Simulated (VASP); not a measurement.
Write the native input for VASP 6.6.1 that does the following.

```
Task                   : single point
Functional             : PBE
Dispersion             : D3(BJ)
Potentials or basis    : VASP PAW PBE potentials, release 64 (Zn, O)
Cutoff                 : 520 eV
k mesh                 : 1 × 1 × 1
Occupations            : gaussian, width 0.03 eV
Spin                   : no spin polarisation
Dipole correction      : no
Further INCAR settings : LREAL = Auto; ALGO = Normal; EDIFF = 1e-06; NBANDS = 366; NELMDL = -8
```

The structure of ZnO lies in POSCAR:

```
ZnO
1.0
    9.7500000000      0.0000000000      0.0000000000
    0.0000000000     10.4140000000      0.0000000000
    0.0000000000      0.0000000000     22.0673593120
Zn O
36 36
Direct
    0.1666666700      0.0000000000      0.1132895000
    0.0000000000      0.2500000000      0.1558045100
    0.0001613200      0.0016390400      0.2429194000
    0.1667947800      0.2531852600      0.2822874300
    0.1670036900      0.0030202600      0.3745814600
    0.0003200200      0.2713582100      0.3987704500
    0.1666666700      0.5000000000      0.1132895000
    0.0000000000      0.7500000000      0.1558045100
   -0.0000291000      0.5017132200      0.2428930700
    0.1666476700      0.7530378900      0.2823334600
    0.1665106400      0.5029623800      0.3745865600
   -0.0000465300      0.7718008500      0.3988193700
    0.5000000000      0.0000000000      0.1132895000
    0.3333333300      0.2500000000      0.1558045100
    0.3334169900      0.0016655200      0.2429241600
    0.5001008200      0.2530229500      0.2823189100
    0.5002908600      0.0029729600      0.3745658900
    0.3336661900      0.2716350800      0.3987790900
    0.5000000000      0.5000000000      0.1132895000
    0.3333333300      0.7500000000      0.1558045100
    0.3333203600      0.5016731400      0.2429297700
    0.5000188200      0.7531793000      0.2822598500
    0.4999092900      0.5030733100      0.3745417500
    0.3332352400      0.7714988700      0.3987673100
    0.8333333300      0.0000000000      0.1132895000
    0.6666666700      0.2500000000      0.1558045100
    0.6667883100      0.0017135800      0.2428843400
    0.8334851700      0.2531083500      0.2823319500
    0.8334722500      0.0029844400      0.3745328200
    0.6668929900      0.2718071700      0.3987921400
    0.8333333300      0.5000000000      0.1132895000
    0.6666666700      0.7500000000      0.1558045100
    0.6666237200      0.5016048800      0.2429162500
    0.8332873300      0.7531061800      0.2823075900
    0.8333643400      0.5029846500      0.3745413300
    0.6666156400      0.7714320100      0.3987899700
    0.1666666700      0.1885000000      0.1132895000
    0.0000000000      0.4385000000      0.1558045100
    0.0001185300      0.1912969100      0.2428447800
    0.1666286700      0.4430606300      0.2850445900
    0.1669924900      0.1931475100      0.3702835500
   -0.0000999000      0.4471426100      0.4136224400
    0.1666666700      0.6885000000      0.1132895000
    0.0000000000      0.9385000000      0.1558045100
   -0.0000093200      0.6913353300      0.2428397400
    0.1667895700      0.9429719100      0.2850710800
    0.1665281300      0.6931238900      0.3703469000
    0.0002390400      0.9475964300      0.4136164000
    0.5000000000      0.1885000000      0.1132895000
    0.3333333300      0.4385000000      0.1558045100
    0.3334204300      0.1913024500      0.2428379200
    0.4999778800      0.4429492600      0.2850454300
    0.5003002900      0.1931563300      0.3703236700
    0.3332517500      0.4474103300      0.4135946300
    0.5000000000      0.6885000000      0.1132895000
    0.3333333300      0.9385000000      0.1558045100
    0.3333471400      0.6913200800      0.2428432500
    0.5001350700      0.9430666100      0.2850318200
    0.4999566700      0.6931852600      0.3702569600
    0.3336410200      0.9472834500      0.4136235200
    0.8333333300      0.1885000000      0.1132895000
    0.6666666700      0.4385000000      0.1558045100
    0.6667967700      0.1913576300      0.2428427400
    0.8333269500      0.4430171400      0.2850238500
    0.8334482600      0.1931555100      0.3703204200
    0.6666219100      0.4475809500      0.4136404000
    0.8333333300      0.6885000000      0.1132895000
    0.6666666700      0.9385000000      0.1558045100
    0.6666756300      0.6912693400      0.2428371400
    0.8334448600      0.9430159200      0.2850120800
    0.8334271900      0.6931623300      0.3703152200
    0.6669254800      0.9472236900      0.4136313500
```

These files were run (other wordings do the same):

INCAR

```
PREC = Accurate
ENCUT = 520
EDIFF = 1E-6
ISMEAR = 0
SIGMA = 0.03
LREAL = Auto
LASPH = True
NELM = 120
ALGO = Normal
ISIF = 2
LWAVE = False
LCHARG = False
GGA = PE
IVDW = 12
NBANDS = 366
GGA_COMPAT = False
NELMDL = -8
```

KPOINTS

```
regular mesh
0
Gamma
  1 1 1
```

Potentials or basis: VASP PAW PBE potentials, release 64 (Zn, O).

Run with:

```sh
$ cat potpaw_PBE.64/Zn/POTCAR potpaw_PBE.64/O/POTCAR > POTCAR
$ mpirun -np 1 vasp_gam > vasp.out
```

It gave:

| Item | Value |
| --- | --- |
| Largest force | 1.565 eV/Å |
| Band gap on the k mesh | 0.69 eV |
| Dispersion energy per atom | -0.170 eV |

Caveat: the k points lie up to 0.64 Å⁻¹ apart.

It took 86 min on 1 thread of Intel Xeon 8259CL (shared host), peak memory 1.8 GiB.
